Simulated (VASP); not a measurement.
A run of VASP 6.6.1 is set up as follows.

The input INCAR:

```
PREC = Accurate
ENCUT = 520
EDIFF = 1E-6
ISMEAR = 0
SIGMA = 0.1
LREAL = F
LASPH = T
NELM = 60
ALGO = Normal
ISIF = 2
LWAVE = F
LCHARG = F
GGA = PE
NBANDS = 39
```

The input KPOINTS:

```
Automatic mesh
0
Gamma
  6 6 6
```

File POSCAR:

```
TiSi4Ni3
1.0
    3.2025743306      1.8490071519      2.8306433128
   -3.2025743306      1.8490071519      2.8306433128
    0.0000000000     -3.6980143037      2.8306433128
Ti Si Ni
1 4 3
Direct
    0.3618733770      0.3618733770      0.3618733770
    0.3318030530      0.8585500708      0.1522100423
    0.1522100423      0.3318030530      0.8585500708
    0.8585500708      0.1522100423      0.3318030530
    0.6588931538      0.6588931538      0.6588931538
    0.6498211114      0.1289303366      0.8579094682
    0.8579094682      0.6498211114      0.1289303366
    0.1289303366      0.8579094682      0.6498211114
```

Potentials or basis: VASP PAW PBE potentials, release 64 (Ti_sv, Si, Ni).

Run with:

```bash
$ cat potpaw_PBE.64/Ti_sv/POTCAR potpaw_PBE.64/Si/POTCAR potpaw_PBE.64/Ni/POTCAR > POTCAR
$ mpirun -np 1 vasp_std > vasp.out
```

**Question.** Estimate the pressure.

**Answer.** 0.1 GPa.

**Question.** Estimate the largest force.

**Answer.** 0.029 eV/Å.

**Question.** Estimate the band gap on the k mesh.

**Answer.** Zero (bands 29 and 30 overlap by 0.46 eV).

Forces in eV/Å, atoms in the order of the input:
```
Ti   0.000  0.000 -0.017
Si   0.003 -0.008 -0.008
Si   0.006  0.006 -0.008
Si  -0.008  0.002 -0.008
Si   0.000  0.000 -0.029
Ni   0.001  0.005  0.023
Ni  -0.005 -0.002  0.023
Ni   0.004 -0.004  0.023
```

Spin polarisation is off, so any magnetic state and its effect on volume and gap are missing.

Run time: the PBE single point behind this (8 atoms in its input) took 2.8 min of wall time on one MPI rank of AMD EPYC 7R43 (Zen 3). The host was shared with other jobs.
